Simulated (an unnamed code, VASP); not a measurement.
## HfC: VASP beside the unnamed code

```
CELL_PARAMETERS angstrom
0.00000 2.32500 2.32500
2.32500 0.00000 2.32500
2.32500 2.32500 0.00000
ATOMIC_POSITIONS crystal
Hf 0.50000 0.50000 0.50000
C 0.00000 0.00000 0.00000
```

Alike in both runs: functional HSE06; k mesh 6 × 6 × 6; occupations fermi-dirac, width 0.05 eV; no spin polarisation.

|  | VASP | unnamed code |
| --- | --- | --- |
| version | VASP 6.6.1 | unnamed code |
| potentials or method | VASP PAW PBE potentials, release 64 (Hf_pv, C) | unnamed-code PAW |
| plane-wave cutoff (eV) | 520 | 420 |
| valence electrons in the cell | 14 | 30 |
| task | single point | projected density of states |

The unnamed code gave:

| Property | Result |
| --- | --- |
| gap on the k mesh at the Fermi level (eV) | none |
| pressure (GPa) | -1.3 |

Problem. What did VASP give for the same quantities?

Solution. gap on the k mesh at the Fermi level (eV): none; pressure (GPa): -4.2.

A gap of «none» marks a metal or a gap that the smearing closes. The functional is the same, so the differences come from potentials, cutoffs and numerics. VASP's potentials hold 14 valence electrons a cell and the unnamed code's 30, so a difference there can come from the potentials and not from the codes.

The k mesh is coarse, so the values compare programs but aren't converged. Neither program's run includes spin-orbit coupling.

How long it took:

|  | VASP | unnamed code |
| --- | --- | --- |
| wall time | not given | 26 s |
| run on | 1 core | 2 threads |
| processor | Intel Xeon Platinum 8375C (Ice Lake) | Arm Neoverse V1 |
| launch command | `mpirun -np 1 vasp_std > vasp.out` | `dft run input.yaml --threads 2 --pin off --max-ram 5632MiB --backend cpu --events-out ev --progress --plain --runs-dir out` |

Each run was timed once on a shared host, so it is rough. A time includes anything else that the run computed. The unnamed code was a development build.
